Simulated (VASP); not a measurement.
# WS2 in VASP: single point with PBEsol

Aim: the single point of WS2 with PBEsol.

Everything below comes from runs of VASP 6.6.1. Logs are shortened: lines on timing, memory, paths and dates and some standing lists are left out, and cuts for length are marked.

### 1 The cell of the first run

The typed cell holds 6 atoms: a = 13.203 Å, b = 6.752 Å, c = 6.754 Å, α = 27.05°, β = 28.03°, γ = 28.03°.

### 2 Single point, PBEsol

The input, INCAR:

```
PREC = Accurate
ENCUT = 520
EDIFF = 1E-6
ISMEAR = -1
SIGMA = 0.05
LREAL = F
LASPH = T
NELM = 80
ALGO = Normal
ISIF = 2
LWAVE = F
LCHARG = F
GGA = PS
NBANDS = 35
```

The input, KPOINTS:

```
regular mesh
0
Gamma
  4 6 6
```

The input, POSCAR:

```
WS2
1.0
    2.9295537065      1.6924343289     12.7618730473
   -1.7714257405      0.8024970190      6.4662386702
   -0.1927044402     -1.9336784547      6.4681327485
W S
2 4
Direct
    0.0490358859     -0.0515068588     -0.0600372839
    0.4524509903      0.0562126101      0.0476213933
    0.1026250426      0.2650930336      0.2571810965
    0.3987738455      0.7395217272      0.7306748286
    0.6227942628      0.2769463864      0.2689797302
    0.8786177706      0.7276658229      0.7188494996
```

Potentials or basis: VASP PAW PBE potentials, release 64 (W_sv, S).

Launch:

```console
$ cat potpaw_PBE.64/W_sv/POTCAR potpaw_PBE.64/S/POTCAR > POTCAR
$ mpirun -np 1 vasp_std > vasp.out
```

OUTCAR:

```text
PREC = Accurate
   ENCUT = 520
   EDIFF = 1E-6
   ISMEAR = -1
   LREAL = F
   LASPH = T
   NELM = 80
   ISIF = 2
   GGA = PS

 ion  position               nearest neighbor table
   1  0.049  0.948  0.940-   3 2.38   3 2.38   4 2.42   6 2.45   6 2.45   5 2.49   2 2.75   2 2.75

   2  0.452  0.056  0.048-   4 2.38   4 2.39   3 2.42   5 2.45   5 2.45   6 2.49   1 2.75   1 2.75

   3  0.103  0.265  0.257-   1 2.38   1 2.38   2 2.42
   4  0.399  0.740  0.731-   2 2.38   2 2.39   1 2.42
   5  0.623  0.277  0.269-   2 2.45   2 2.45   1 2.49
   6  0.879  0.728  0.719-   1 2.45   1 2.45   2 2.49

  LATTYP: Found a triclinic cell.
 ALAT       =     8.0987545702
 B/A-ratio  =     0.3900548882
 C/A-ratio  =     0.6979462458
 COS(alpha) =     0.0000264302
 COS(beta)  =     0.1642532558
 COS(gamma) =     0.5854496660

  Lattice vectors:

 A1 = (  -1.3860168601,   4.6698539284,  -6.4700268268)
 A2 = (  -1.5787213003,   2.7361754737,  -0.0018940783)
 A3 = (   4.8936838872,   2.8236157646,  -0.1724983714)

Analysis of symmetry for initial positions (statically):
=====================================================================
 Subroutine PRICEL returns:
 Original cell was already a primitive cell.

 Routine SETGRP: Setting up the symmetry group for a
 triclinic supercell.

 Subroutine GETGRP returns: Found  1 space group operations
 (whereof  1 operations were pure point group operations)
 out of a pool of  2 trial point group operations.

The static configuration has the point symmetry C_1 .

Analysis of symmetry for dynamics (positions and initial velocities):
=====================================================================
 Subroutine PRICEL returns:
 Original cell was already a primitive cell.

 Routine SETGRP: Setting up the symmetry group for a
 triclinic supercell.

 Subroutine GETGRP returns: Found  1 space group operations
 (whereof  1 operations were pure point group operations)
 out of a pool of  2 trial point group operations.

The dynamic configuration has the point symmetry C_1 .

 Subroutine INISYM returns: Found  1 space group operations
 (whereof  1 operations are pure point group operations),
 and found     1 'primitive' translations

----------------------------------------------------------------------------------------

                                     Primitive cell

  volume of cell :     114.8067

  direct lattice vectors                    reciprocal lattice vectors
     2.929553707  1.692434329 12.761873047     0.154122361  0.088947262  0.031182951
    -1.771425741  0.802497019  6.466238670    -0.310297578  0.186470015  0.046501416
    -0.192704440 -1.933678455  6.468132749     0.006117405 -0.361911758  0.046591172

  length of vectors
    13.202727845  6.752347233  6.753738862     0.180659055  0.364990459  0.364949696

  position of ions in fractional coordinates (direct lattice)
     0.049035886  0.948493141  0.939962716
     0.452450990  0.056212610  0.047621393
     0.102625043  0.265093034  0.257181096
     0.398773846  0.739521727  0.730674829
     0.622794263  0.276946386  0.268979730
     0.878617771  0.727665823  0.718849500

  ion indices of the primitive-cell ions
   primitive index   ion index
                 1           1
                 2           2
                 3           3
                 4           4
                 5           5
                 6           6

----------------------------------------------------------------------------------------

 KPOINTS: regular mesh

Automatic generation of k-mesh.
 Grid dimensions read from file:
 generate k-points for:    4    6    6

 Generating k-lattice:

  Cartesian coordinates                     Fractional coordinates (reciprocal lattice)
     0.038530590  0.022236816  0.007795738     0.250000000 -0.000000000 -0.000000000
    -0.051716263  0.031078336  0.007750236     0.000000000  0.166666667  0.000000000
     0.001019567 -0.060318626  0.007765195    -0.000000000 -0.000000000  0.166666667

  Length of vectors
     0.045164764  0.060831743  0.060824949

  Shift w.r.t. Gamma in fractional coordinates (k-lattice)
     0.000000000  0.000000000  0.000000000

 Subroutine IBZKPT returns following result:
 ===========================================

 Found     76 irreducible k-points:

 Following reciprocal coordinates:
            Coordinates               Weight
  0.000000  0.000000  0.000000      1.000000
  0.250000 -0.000000  0.000000      2.000000
  0.500000 -0.000000  0.000000      1.000000
  0.000000  0.166667 -0.000000      2.000000
  0.250000  0.166667 -0.000000      2.000000
  0.500000  0.166667 -0.000000      2.000000
[... 16 lines left out ...]
  0.000000  0.333333  0.166667      2.000000
  0.250000  0.333333  0.166667      2.000000
 [... further k-points ...]
   k-points           NKPTS =     76   k-points in BZ     NKDIM =     76   number of bands    NBANDS=     35
   number of dos      NEDOS =    301   number of ions     NIONS =      6
   total plane-waves  NPLWV = 245000
   dimension x,y,z NGX =    98 NGY =   50 NGZ =   50
   dimension x,y,z NGXF=   196 NGYF=  100 NGZF=  100
   ions per type =               2   4
   NGX,Y,Z   is equivalent  to a cutoff of  12.34, 12.31, 12.31 a.u.
   NGXF,Y,Z  is equivalent  to a cutoff of  24.68, 24.62, 24.62 a.u.
 SYSTEM =  unknown system
   PREC   = accura    normal or accurate (medium, high low for compatibility)
   ISTART =      0    job   : 0-new  1-cont  2-samecut
   ICHARG =      2    charge: 1-file 2-atom 10-const
   ISPIN  =      1    spin polarized calculation?
   LNONCOLLINEAR =      F non collinear calculations
   LSORBIT =      F    spin-orbit coupling
   LASPH  =      T    aspherical Exc in radial PAW
   ENCUT  =  520.0 eV  38.22 Ry    6.18 a.u.  24.55 12.55 12.56*2*pi/ulx,y,z
   NELM   =     80;   NELMIN=  2; NELMDL= -5     # of ELM steps
   EDIFF  = 0.1E-05   stopping-criterion for ELM
   LREAL  =      F    real-space projection
   EDIFFG = 0.1E-04   stopping-criterion for IOM
   NSW    =      0    number of steps for IOM
   IBRION =     -1    ionic relax: 0-MD 1-quasi-New 2-CG
   NFREE  =      0    steps in history (QN), initial steepest desc. (CG)
   ISIF   =      2    stress and relaxation
   ISYM   =      2    0-nonsym 1-usesym 2-fastsym
   POTIM  = 0.5000    time-step for ionic-motion
   TEBEG  =    0.0;   TEEND  =   0.0 temperature during run
   PSTRESS=    0.0 pullay stress
   NELECT =      52.0000    total number of electrons
   NUPDOWN=      -1.0000    fix difference up-down
   EMIN   =  10.00;   EMAX   =-10.00  energy-range for DOS
   EFERMI =   0.00;   METHOD = LEGACY
   ISMEAR =    -1;   SIGMA  =   0.05  broadening in eV -4-tet -1-fermi 0-gaus
   EFERMI_NEDOS =   21; number of points for ismear=-14 and -15
   IALGO  =     38    algorithm
   IMIX   =      4    mixing-type and parameters
     AMIX     =   0.40;   BMIX     =  1.00
     AMIX_MAG =   1.60;   BMIX_MAG =  1.00
  volume/ion in A,a.u.               =      19.13       129.13
  Fermi-wavevector in a.u.,A,eV,Ry     =   1.257246  2.375850 21.506278  1.580667
  Thomas-Fermi vector in A             =   2.390914
   LORBIT       =      0    0 simple, 1 ext, 2 COOP (PROOUT), +10 PAW based schemes
   GGA     = PS    functional components
   LHFCALC =     F    Hartree Fock is set to
   AEXX    =    0.0000 exact exchange contribution
   IVDW    =     0    specifies the selected vdW correction
   LEPSILON=     F    determine dielectric tensor
   LRPA    =     F    only Hartree local field effects (RPA)
 non-spin polarized calculation
  energy-cutoff  :      520.00
  volume of cell :      114.81
 maximum number of plane-waves:      3119
   NGX = 49   NGY = 25   NGZ = 25

 number of electron      52.0000000 magnetization

 Free energy of the ion-electron system (eV)
  ---------------------------------------------------
  ext. energy  EPLUGINS =         0.00000000
  ---------------------------------------------------
  free energy    TOTEN  =       -49.41296024 eV

  energy without entropy =      -49.40627000  energy(sigma->0) =      -49.40961512

 E-fermi :   6.0706     XC(G=0): -10.6070

 val. band max:        6.0036679292   @ k =   0.0000   0.5000   0.5000
 cond. band min:       6.1745971669   @ k =   0.5000   0.5000   0.5000
 fundamental gap:      0.1709292377
 Fermi energy:         6.0706271549

 k-point     1 :       0.0000    0.0000    0.0000
  band No.  band energies     occupation
      1     -68.1528      2.00000
      2     -68.0950      2.00000
      3     -32.6782      2.00000
      4     -32.4678      2.00000
      5     -32.4208      2.00000
      6     -32.2557      2.00000
[... 27 lines left out ...]
     34      10.2206      0.00000
     35      11.2027      0.00000

 k-point     2 :       0.2500   -0.0000    0.0000
  band No.  band energies     occupation
      1     -68.1524      2.00000
      2     -68.0954      2.00000
      3     -32.6619      2.00000
      4     -32.4657      2.00000
      5     -32.4206      2.00000
      6     -32.2582      2.00000
[... 27 lines left out ...]
     34      10.5146      0.00000
     35      11.7695      0.00000

 k-point     3 :       0.5000   -0.0000    0.0000
  band No.  band energies     occupation
      1     -68.1521      2.00000
      2     -68.0957      2.00000
      3     -32.6443      2.00000
      4     -32.4635      2.00000
      5     -32.4209      2.00000
      6     -32.2609      2.00000
[... 27 lines left out ...]
     34      10.5784      0.00000
     35      12.9852      0.00000
[... 723 lines left out ...]
 k-point    23 :       0.0000    0.3333    0.1667
  band No.  band energies     occupation
      1     -68.1459      2.00000
      2     -68.0971      2.00000
      3     -32.6475      2.00000
      4     -32.5498      2.00000
      5     -32.4016      2.00000
      6     -32.3044      2.00000
[... 27 lines left out ...]
     34      10.8656      0.00000
     35      13.4480      0.00000

 k-point    24 :       0.2500    0.3333    0.1667
  band No.  band energies     occupation
      1     -68.1462      2.00000
      2     -68.0968      2.00000
      3     -32.6585      2.00000
      4     -32.5470      2.00000
      5     -32.4025      2.00000
      6     -32.3046      2.00000
[... 27 lines left out ...]
     34      10.5967      0.00000
     35      12.6234      0.00000

 [... further k-points ...]

------------------------ aborting loop because EDIFF is reached ----------------------------------------

  FORCE on cell =-STRESS in cart. coord.  units (eV):
  Direction    XX          YY          ZZ          XY          YZ          ZX
  --------------------------------------------------------------------------------------
  -------------------------------------------------------------------------------------
  Total        0.1247677      0.0917263      0.1107551      0.0242028      0.0046454      0.0011213
  in kB        1.7411874      1.2800804      1.5456348      0.3377601      0.0648288      0.0156489
  external PRESSURE =       1.5223009 kB  Pullay stress =       0.0000000 kB

 VOLUME and BASIS-vectors are now :
 -----------------------------------------------------------------------------
  energy-cutoff  :      520.00
  volume of cell :      114.81
      direct lattice vectors                 reciprocal lattice vectors
     2.929553707  1.692434329 12.761873047     0.154122361  0.088947262  0.031182951
    -1.771425741  0.802497019  6.466238670    -0.310297578  0.186470015  0.046501416
    -0.192704440 -1.933678455  6.468132749     0.006117405 -0.361911758  0.046591172

 POSITION                                       TOTAL-FORCE (eV/Angst)
 -----------------------------------------------------------------------------------
     -1.71767     -0.97343     12.83878        -0.017678     -0.012468      0.010697
      1.21673      0.71877      6.44563         0.016708      0.006278     -0.010004
     -0.21851     -0.11088      4.68732        -0.004329     -0.001309     -0.027870
     -0.28258     -0.14453     14.59713         0.004067      0.004864      0.027592
      1.28209      0.75617     11.47862        -0.004311     -0.001117     -0.015174
      1.14643      0.68093     20.56768         0.005543      0.003752      0.014759
 -----------------------------------------------------------------------------------
    total drift:                                0.000042      0.000029     -0.000113

  FREE ENERGIE OF THE ION-ELECTRON SYSTEM (eV)
  ---------------------------------------------------
  free  energy   TOTEN  =       -49.4129602395 eV

  energy  without entropy=      -49.4062700025  energy(sigma->0) =      -49.40961512
```

Wall time 10 min (1 thread of Intel Xeon 6975P-C (Granite Rapids), shared host); peak memory 0.63 GiB.

What came out:

| Quantity | Value |
| --- | --- |
| Free energy | -49.4130 eV |
| Pressure | 0.2 GPa |
| Largest force | 0.028 eV/Å |
| Band gap on the k mesh | 0.17 eV (least direct gap 0.18 eV) |

Forces in eV/Å, atoms in the order of the input:
```
W   -0.018 -0.012  0.011
W    0.017  0.006 -0.010
S   -0.004 -0.001 -0.028
S    0.004  0.005  0.028
S   -0.004 -0.001 -0.015
S    0.006  0.004  0.015
```

Caveat: the PAW data sets were made with another functional, which shifts forces and pressure a little; spin-orbit coupling is left out, which moves the levels of the heavy elements. A k mesh can miss the band edges.
